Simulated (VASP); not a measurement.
# NiO2 (P-3m1) in VASP: a series of runs

The runs below take NiO2 through single point, with LDA.

All numbers are computed with VASP 6.6.1; they aren't measurements. Logs are shortened: lines on timing, memory, paths and dates and some standing lists are left out, and cuts for length are marked.

### Step 1. The cell of the first run

The structure is trigonal, space group P-3m1 (No. 164). The conventional cell has a = 2.687 Å, b = 2.687 Å, c = 4.446 Å, α = 90.00°, β = 90.00°, γ = 120.00°. Ni (site symmetry -3m) has 6 O at 1.83 Å within 2.4 Å. Within 2.5 Å of O (site symmetry 3m) lie 3 Ni at 1.83 Å and 3 O at 2.49 Å.

### Step 2. Single point, LDA (9.27 Å³/atom, c/a of the conventional cell at fixed volume 1.6544)

INCAR reads:

```
PREC = Accurate
ENCUT = 700
EDIFF = 1E-6
ISMEAR = 0
SIGMA = 0.05
LREAL = F
LASPH = T
NELM = 120
ALGO = Normal
ISIF = 2
LWAVE = F
LCHARG = F
NBANDS = 22
GGA_COMPAT = F
```

KPOINTS reads:

```
regular mesh
0
Gamma
  12 12 6
```

POSCAR reads:

```
NiO2
1.0
    2.6872726493      0.0000000000      0.0000000000
   -1.3436363247      2.3272463812      0.0000000000
    0.0000000000      0.0000000000      4.4458238710
Ni O
1 2
Direct
    0.0000000000      0.0000000000      0.5000000000
    0.6666666667      0.3333333333      0.7186230907
    0.3333333333      0.6666666667      0.2813769093
```

Potentials or basis: VASP PAW LDA potentials, release 64 (Ni_sv_GW, O).

Run with:

```
> cat potpaw_LDA.64/Ni_sv_GW/POTCAR potpaw_LDA.64/O/POTCAR > POTCAR
> mpirun -np 1 vasp_std > vasp.out
```

OUTCAR:

```text
PREC = Accurate
   ENCUT = 700
   EDIFF = 1E-6
   ISMEAR = 0
   LREAL = F
   LASPH = T
   NELM = 120
   ISIF = 2

 ion  position               nearest neighbor table
   1  0.000  0.000  0.500-   2 1.83   3 1.83   2 1.83   3 1.83   2 1.83   3 1.83
   2  0.667  0.333  0.719-   1 1.83   1 1.83   1 1.83
   3  0.333  0.667  0.281-   1 1.83   1 1.83   1 1.83

  LATTYP: Found a hexagonal cell.
 ALAT       =     2.6872726493
 C/A-ratio  =     1.6544000000

  Lattice vectors:

 A1 = (   2.6872726493,   0.0000000000,   0.0000000000)
 A2 = (  -1.3436363247,   2.3272463812,   0.0000000000)
 A3 = (   0.0000000000,   0.0000000000,   4.4458238710)

Analysis of symmetry for initial positions (statically):
=====================================================================
 Subroutine PRICEL returns:
 Original cell was already a primitive cell.

 Routine SETGRP: Setting up the symmetry group for a
 hexagonal supercell.

 Subroutine GETGRP returns: Found 12 space group operations
 (whereof 12 operations were pure point group operations)
 out of a pool of 24 trial point group operations.

The static configuration has the point symmetry D_3d.

Analysis of symmetry for dynamics (positions and initial velocities):
=====================================================================
 Subroutine PRICEL returns:
 Original cell was already a primitive cell.

 Routine SETGRP: Setting up the symmetry group for a
 hexagonal supercell.

 Subroutine GETGRP returns: Found 12 space group operations
 (whereof 12 operations were pure point group operations)
 out of a pool of 24 trial point group operations.

The dynamic configuration has the point symmetry D_3d.

 Subroutine INISYM returns: Found 12 space group operations
 (whereof 12 operations are pure point group operations),
 and found     1 'primitive' translations

----------------------------------------------------------------------------------------

                                     Primitive cell

  volume of cell :      27.8039

  direct lattice vectors                    reciprocal lattice vectors
     2.687272649  0.000000000  0.000000000     0.372124503  0.214846182  0.000000000
    -1.343636325  2.327246381  0.000000000     0.000000000  0.429692364  0.000000000
     0.000000000  0.000000000  4.445823871     0.000000000  0.000000000  0.224930188

  length of vectors
     2.687272649  2.687272649  4.445823871     0.429692364  0.429692364  0.224930188

  position of ions in fractional coordinates (direct lattice)
     0.000000000  0.000000000  0.500000000
     0.666666667  0.333333333  0.718623091
     0.333333333  0.666666667  0.281376909

  ion indices of the primitive-cell ions
   primitive index   ion index
                 1           1
                 2           2
                 3           3

----------------------------------------------------------------------------------------

 KPOINTS: regular mesh

Automatic generation of k-mesh.
 Grid dimensions read from file:
 generate k-points for:   12   12    6

 Generating k-lattice:

  Cartesian coordinates                     Fractional coordinates (reciprocal lattice)
     0.031010375  0.017903849  0.000000000     0.083333333 -0.000000000  0.000000000
     0.000000000  0.035807697  0.000000000     0.000000000  0.083333333  0.000000000
     0.000000000  0.000000000  0.037488365     0.000000000  0.000000000  0.166666667

  Length of vectors
     0.035807697  0.035807697  0.037488365

  Shift w.r.t. Gamma in fractional coordinates (k-lattice)
     0.000000000  0.000000000  0.000000000

 Subroutine IBZKPT returns following result:
 ===========================================

 Found    100 irreducible k-points:

 Following reciprocal coordinates:
            Coordinates               Weight
  0.000000  0.000000  0.000000      1.000000
  0.083333  0.000000  0.000000      6.000000
  0.166667  0.000000  0.000000      6.000000
  0.250000  0.000000  0.000000      6.000000
  0.333333  0.000000  0.000000      6.000000
  0.416667 -0.000000  0.000000      6.000000
[... 16 lines left out ...]
  0.166667  0.000000  0.166667      6.000000
  0.000000  0.166667  0.166667      6.000000
 [... further k-points ...]
   k-points           NKPTS =    100   k-points in BZ     NKDIM =    100   number of bands    NBANDS=     22
   number of dos      NEDOS =    301   number of ions     NIONS =      3
   total plane-waves  NPLWV =  23040
   dimension x,y,z NGX =    24 NGY =   24 NGZ =   40
   dimension x,y,z NGXF=    48 NGYF=   48 NGZF=   80
   ions per type =               1   2
   NGX,Y,Z   is equivalent  to a cutoff of  14.85, 14.85, 14.96 a.u.
   NGXF,Y,Z  is equivalent  to a cutoff of  29.69, 29.69, 29.91 a.u.
 SYSTEM =  unknown system
   PREC   = accura    normal or accurate (medium, high low for compatibility)
   ISTART =      0    job   : 0-new  1-cont  2-samecut
   ICHARG =      2    charge: 1-file 2-atom 10-const
   ISPIN  =      1    spin polarized calculation?
   LNONCOLLINEAR =      F non collinear calculations
   LSORBIT =      F    spin-orbit coupling
   LASPH  =      T    aspherical Exc in radial PAW
   ENCUT  =  700.0 eV  51.45 Ry    7.17 a.u.   5.80  5.80  9.59*2*pi/ulx,y,z
   NELM   =    120;   NELMIN=  2; NELMDL= -5     # of ELM steps
   EDIFF  = 0.1E-05   stopping-criterion for ELM
   LREAL  =      F    real-space projection
[... 7 lines left out ...]
   TEBEG  =    0.0;   TEEND  =   0.0 temperature during run
   PSTRESS=    0.0 pullay stress
   NELECT =      30.0000    total number of electrons
   NUPDOWN=      -1.0000    fix difference up-down
   EMIN   =  10.00;   EMAX   =-10.00  energy-range for DOS
   EFERMI =   0.00;   METHOD = LEGACY
   ISMEAR =     0;   SIGMA  =   0.05  broadening in eV -4-tet -1-fermi 0-gaus
   EFERMI_NEDOS =   21; number of points for ismear=-14 and -15
   IALGO  =     38    algorithm
   IMIX   =      4    mixing-type and parameters
     AMIX     =   0.40;   BMIX     =  1.00
     AMIX_MAG =   1.60;   BMIX_MAG =  1.00
  volume/ion in A,a.u.               =       9.27        62.54
  Fermi-wavevector in a.u.,A,eV,Ry     =   1.679113  3.173063 38.360522  2.819419
  Thomas-Fermi vector in A             =   2.763082
   LORBIT       =      0    0 simple, 1 ext, 2 COOP (PROOUT), +10 PAW based schemes
   GGA     = CA    functional components
   LHFCALC =     F    Hartree Fock is set to
   AEXX    =    0.0000 exact exchange contribution
   IVDW    =     0    specifies the selected vdW correction
   LEPSILON=     F    determine dielectric tensor
   LRPA    =     F    only Hartree local field effects (RPA)
 non-spin polarized calculation
 Gauss-broadening in eV      SIGMA  =   0.05
  energy-cutoff  :      700.00
  volume of cell :       27.80
 maximum number of plane-waves:      1189
   NGX = 11   NGY = 11   NGZ = 19

 number of electron      29.9999982 magnetization

 Free energy of the ion-electron system (eV)
  ---------------------------------------------------
  ext. energy  EPLUGINS =         0.00000000
  ---------------------------------------------------
  free energy    TOTEN  =       -21.01521863 eV

  energy without entropy =      -21.01521863  energy(sigma->0) =      -21.01521863

 E-fermi :   3.7821     XC(G=0): -12.4201

 val. band max:        3.2502053531   @ k =   0.0833   0.0833   0.5000
 cond. band min:       4.1347733984   @ k =   0.2500   0.0000   0.3333
 fundamental gap:      0.8845680453
 Fermi energy:         3.7820567346

 k-point     1 :       0.0000    0.0000    0.0000
  band No.  band energies     occupation
      1    -100.1547      2.00000
      2     -61.1577      2.00000
      3     -61.1577      2.00000
      4     -61.0023      2.00000
      5     -16.9063      2.00000
      6     -14.1506      2.00000
[... 14 lines left out ...]
     21      24.0490      0.00000
     22      24.0490      0.00000

 k-point     2 :       0.0833    0.0000    0.0000
  band No.  band energies     occupation
      1    -100.1543      2.00000
      2     -61.1637      2.00000
      3     -61.1592      2.00000
      4     -61.0015      2.00000
      5     -16.7956      2.00000
      6     -14.1521      2.00000
[... 14 lines left out ...]
     21      23.0457      0.00000
     22      24.2740      0.00000

 k-point     3 :       0.1667    0.0000    0.0000
  band No.  band energies     occupation
      1    -100.1526      2.00000
      2     -61.1795      2.00000
      3     -61.1630      2.00000
      4     -60.9990      2.00000
      5     -16.4791      2.00000
      6     -14.1598      2.00000
[... 14 lines left out ...]
     21      21.3206      0.00000
     22      24.2925      0.00000

 k-point     4 :       0.2500    0.0000    0.0000
  band No.  band energies     occupation
      1    -100.1505      2.00000
      2     -61.2010      2.00000
      3     -61.1683      2.00000
      4     -60.9958      2.00000
      5     -16.0045      2.00000
      6     -14.1831      2.00000
[... 14 lines left out ...]
     21      19.8687      0.00000
     22      22.7717      0.00000

 k-point     5 :       0.3333    0.0000    0.0000
  band No.  band energies     occupation
      1    -100.1482      2.00000
      2     -61.2224      2.00000
      3     -61.1734      2.00000
      4     -60.9926      2.00000
      5     -15.4554      2.00000
      6     -14.2370      2.00000
[... 417 lines left out ...]
 k-point    22 :       0.0000    0.0833    0.1667
  band No.  band energies     occupation
      1    -100.1542      2.00000
      2     -61.1637      2.00000
      3     -61.1592      2.00000
      4     -61.0014      2.00000
      5     -16.7526      2.00000
      6     -14.2314      2.00000
[... 14 lines left out ...]
     21      23.1316      0.00000
     22      24.2409      0.00000

 k-point    23 :       0.1667    0.0000    0.1667
  band No.  band energies     occupation
      1    -100.1528      2.00000
      2     -61.1795      2.00000
      3     -61.1631      2.00000
      4     -60.9992      2.00000
      5     -16.4398      2.00000
      6     -14.2247      2.00000
[... 14 lines left out ...]
     21      21.3770      0.00000
     22      24.4511      0.00000

 k-point    24 :       0.0000    0.1667    0.1667
  band No.  band energies     occupation
      1    -100.1527      2.00000
      2     -61.1795      2.00000
      3     -61.1631      2.00000
      4     -60.9992      2.00000
      5     -16.4366      2.00000
      6     -14.2312      2.00000
[... 14 lines left out ...]
     21      21.4721      0.00000
     22      24.0211      0.00000

 [... further k-points ...]

------------------------ aborting loop because EDIFF is reached ----------------------------------------

  FORCE on cell =-STRESS in cart. coord.  units (eV):
  Direction    XX          YY          ZZ          XY          YZ          ZX
  --------------------------------------------------------------------------------------
  -------------------------------------------------------------------------------------
  Total        2.0711696      2.0711696     -0.6391441     -0.0000000      0.0000000      0.0000000
  in kB      119.3493033    119.3493033    -36.8301096     -0.0000000      0.0000000      0.0000000
  external PRESSURE =      67.2894990 kB  Pullay stress =       0.0000000 kB

 VOLUME and BASIS-vectors are now :
 -----------------------------------------------------------------------------
  energy-cutoff  :      700.00
  volume of cell :       27.80
      direct lattice vectors                 reciprocal lattice vectors
     2.687272649  0.000000000  0.000000000     0.372124503  0.214846182  0.000000000
    -1.343636325  2.327246381  0.000000000     0.000000000  0.429692364  0.000000000
     0.000000000  0.000000000  4.445823871     0.000000000  0.000000000  0.224930188

 POSITION                                       TOTAL-FORCE (eV/Angst)
 -----------------------------------------------------------------------------------
      0.00000      0.00000      2.22291        -0.000000      0.000000     -0.000000
      1.34364      0.77575      3.19487        -0.000000      0.000000     -0.183772
     -0.00000      1.55150      1.25095         0.000000     -0.000000      0.183772
 -----------------------------------------------------------------------------------
    total drift:                               -0.000000     -0.000000     -0.000000

  FREE ENERGIE OF THE ION-ELECTRON SYSTEM (eV)
  ---------------------------------------------------
  free  energy   TOTEN  =       -21.0152186269 eV

  energy  without entropy=      -21.0152186269  energy(sigma->0) =      -21.01521863
```

Run time: 45 s. Hardware: 1 thread of Intel Xeon 6975P-C (Granite Rapids), shared host; peak memory 0.22 GiB.

What came out:

```yaml
Free_energy: -21.0152 eV
Pressure: 6.7 GPa
Largest_force: 0.184 eV/Å
Band_gap_on_the_k_mesh: 0.88 eV (least direct gap 1.07 eV)
```

Forces in eV/Å, atoms in the order of the input:
```
Ni   0.000  0.000  0.000
O    0.000  0.000 -0.184
O    0.000  0.000  0.184
```

Stress tensor (GPa, compression positive):
```
11.93  0.00  0.00
 0.00 11.93  0.00
 0.00  0.00 -3.68
```

Levels at points of the mesh, in eV from the valence-band top:
| k point | band 12 | band 13 | band 14 | band 15 | band 16 | band 17 | band 18 | band 19 |
| --- | --- | --- | --- | --- | --- | --- | --- | --- |
| (0.00, 0.00, 0.00) | -1.15 | -1.15 | -0.88 | -0.69 | 2.25 | 2.25 | 8.30 | 11.39 |
| (0.50, 0.00, 0.00) | -2.76 | -1.90 | -1.85 | -1.05 | 1.71 | 2.22 | 12.61 | 14.02 |
| (0.00, 0.00, 0.50) | -2.44 | -1.21 | -1.21 | -0.16 | 2.32 | 2.32 | 10.46 | 10.62 |
| (0.50, 0.00, 0.50) | -2.00 | -1.85 | -1.85 | -1.17 | 1.76 | 2.08 | 11.68 | 13.41 |

Caveat: the cell differs from its parent crystal (c/a of the conventional cell at fixed volume 1.6544); the stress differs along the axes, from -4 to 12 GPa; the run has no spin polarisation.

### Step 3. Single point, LDA

This run uses another cell than the first one, of the same volume but with other edges.

INCAR reads:

```
PREC = Accurate
ENCUT = 700
EDIFF = 1E-6
ISMEAR = 0
SIGMA = 0.05
LREAL = False
LASPH = True
NELM = 120
ALGO = Normal
ISIF = 2
LWAVE = False
LCHARG = False
NBANDS = 22
GGA_COMPAT = False
```

KPOINTS reads:

```
Automatic mesh
0
Gamma
  12 12 6
```

POSCAR reads:

```
NiO2
1.0
    2.8475295614      0.0000000000      0.0000000000
   -1.4237647807      2.4660329382      0.0000000000
    0.0000000000      0.0000000000      3.9594898551
Ni O
1 2
Direct
    0.0000000000      0.0000000000      0.5000000000
    0.6666666667      0.3333333333      0.7067356968
    0.3333333333      0.6666666667      0.2932643032
```

Potentials or basis: VASP PAW LDA potentials, release 64 (Ni_sv_GW, O).

Run with:

```
> cat potpaw_LDA.64/Ni_sv_GW/POTCAR potpaw_LDA.64/O/POTCAR > POTCAR
> mpirun -np 1 vasp_std > vasp.out
```

Run time: 48 s. Hardware: 1 thread of Intel Xeon 6975P-C (Granite Rapids), shared host; peak memory 0.24 GiB.

It converged, with:

| Property | Result |
| --- | --- |
| Free energy | -20.9609 eV |
| Pressure | 2.5 GPa |
| Largest force | 1.260 eV/Å |
| Band gap on the k mesh | 0.51 eV (least direct gap 1.00 eV) |

Forces in eV/Å, atoms in the order of the input:
```
Ni   0.000  0.000  0.000
O    0.000  0.000  1.260
O    0.000  0.000 -1.260
```

Stress tensor (GPa, compression positive):
```
-1.91  0.00  0.00
 0.00 -1.91  0.00
 0.00  0.00 11.23
```

Levels at points of the mesh, in eV from the valence-band top:
```tsv
k point	band 11	band 12	band 13	band 14	band 15	band 16	band 17	band 18	band 19	band 20
(0.00, 0.00, 0.00)	-2.49	-1.66	-1.66	-0.74	-0.38	2.04	2.04	7.69	10.63	17.58
(0.50, 0.00, 0.00)	-4.01	-2.55	-2.25	-2.10	-1.22	1.12	2.15	12.31	12.61	13.97
(0.00, 0.00, 0.50)	-2.50	-2.50	-1.77	-1.77	-0.03	2.16	2.16	9.74	10.56	15.99
(0.50, 0.00, 0.50)	-3.76	-2.26	-2.06	-1.35	-1.33	1.13	1.93	10.85	12.93	15.04
```

Caveat: the cell differs from its parent crystal (atoms shifted along a free coordinate, c/a of the conventional cell at fixed volume 1.3905); the stress differs along the axes, from -2 to 11 GPa; the run has no spin polarisation; forces of over 1 eV/Å act on the atoms, so gaps and moduli don't describe the material at rest.

(Continued in part 2 of 2.)
